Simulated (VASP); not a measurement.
Input of a VASP 6.6.1 run:

Contents of INCAR:

```
SYSTEM = ZrO2
ALGO = Normal ; EDIFF = 1E-6
ENCUT = 600 ; GGA = PS
GGA_COMPAT = .FALSE. ; ISIF = 2
ISMEAR = 0 ; LASPH = .TRUE.
LCHARG = .FALSE. ; LREAL = .FALSE.
LWAVE = .FALSE. ; NBANDS = 19
NELM = 120 ; PREC = Accurate
SIGMA = 0.05
```

File KPOINTS:

```
k-points
0
G
  8 8 8
  0 0 0
```

Contents of POSCAR:

```
ZrO2
1.0
    0.1399576187      2.6481586708      2.6481586708
    2.6481586708      0.1399576187      2.6481586708
    2.6481586708      2.6481586708      0.1399576187
Zr O
1 2
Direct
    0.0000000000      0.0000000000      0.0000000000
    0.2481171978      0.2481171978      0.2481171978
    0.7518828022      0.7518828022      0.7518828022
```

Potentials or basis: VASP PAW PBE potentials, release 64 (Zr_sv, O).

Launch:

```console
$ cat potpaw_PBE.64/Zr_sv/POTCAR potpaw_PBE.64/O/POTCAR > POTCAR
$ mpirun -np 1 vasp_std > vasp.out
```

(1) What does it give for the band gap on the k mesh?

(2) Estimate the largest force.

(3) What does it give for the pressure?

## Answers

(1) 3.23 eV, indirect (least direct gap 3.62 eV).

(2) 0.012 eV/Å.

(3) -10.7 GPa.

Caveat: the PAW data sets were made with another functional, which shifts forces and pressure a little.

Timing: the PBEsol single point behind this (3 atoms in its input) needed 27 s on one MPI rank of Intel Xeon 6975P-C (Granite Rapids). The host was shared with other jobs, which can slow a run.
